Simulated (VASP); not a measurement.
Set up this calculation in VASP 6.6.1, as the native input.

```yaml
Task: single point
Functional: PBEsol
Potentials_or_basis: VASP PAW PBE potentials, release 64 (Cd, C)
Cutoff: 520 eV
k_mesh: 3 × 2 × 3
Occupations: fermi-dirac, width 0.1 eV
Spin: no spin polarisation
Dipole_correction: no
Further_INCAR_settings: ALGO = Normal; EDIFF = 1e-06; NBANDS = 86
```

The structure of Cd12C (a cell with a defect) lies in POSCAR:

```
Cd12C
1.0
    5.9600000000      0.0000000000      0.0000000000
   -4.4700000000      7.7422670000      0.0000000000
    0.0000000000      0.0000000000      5.6202800000
Cd C
12 1
Direct
    0.0038715794      0.0016274303      0.1063470147
    0.2182028179      0.2652323925      0.4965055122
   -0.0396672839      0.2971997737     -0.0087184268
    0.1547492114      0.5516342952      0.3820272300
   -0.0020094255      0.6816608107     -0.0118143580
    0.1239713134      0.8371966505      0.4897798686
    0.4949636609     -0.0003616512     -0.0253368160
    0.7000396158      0.2213951030      0.5254364551
    0.5158724126      0.3626844695     -0.0477734205
    0.6831043838      0.5599781046      0.5073234785
    0.5034249659      0.6829782543      0.0248919983
    0.6468265653      0.8796389998      0.5530151523
    0.3659729369      0.0856596653      0.3227775129
```

The input as run:

INCAR

```
SYSTEM = Cd12C
  PREC = Accurate
  ENCUT = 520
  EDIFF = 1E-6
  ISMEAR = -1
  SIGMA = 0.1
  LREAL = .False.
  LASPH = .True.
  NELM = 80
  ALGO = Normal
  ISIF = 2
  LWAVE = .False.
  LCHARG = .False.
  GGA = PS
  NBANDS = 86
```

KPOINTS

```
regular mesh
0
Gamma
  3 2 3
  0 0 0
```

Potentials or basis: VASP PAW PBE potentials, release 64 (Cd, C).

Run with:

```sh
$ cat potpaw_PBE.64/Cd/POTCAR potpaw_PBE.64/C/POTCAR > POTCAR
$ mpirun -np 1 vasp_std > vasp.out
```

Results of the run:

```json
{
 "Pressure": "5.8 GPa",
 "Largest force": "1.450 eV/Å",
 "Band gap on the k mesh": "zero (bands 74 and 75 overlap by 0.81 eV)"
}
```

Caveat: the k points lie up to 0.41 Å⁻¹ apart, too coarse for converged energies and pressures of a metal; the PAW data sets were made with another functional, which shifts forces and pressure a little.

It took 5.4 min on 1 thread of Intel Xeon 8481C, with other jobs on the host, peak memory 0.43 GiB.
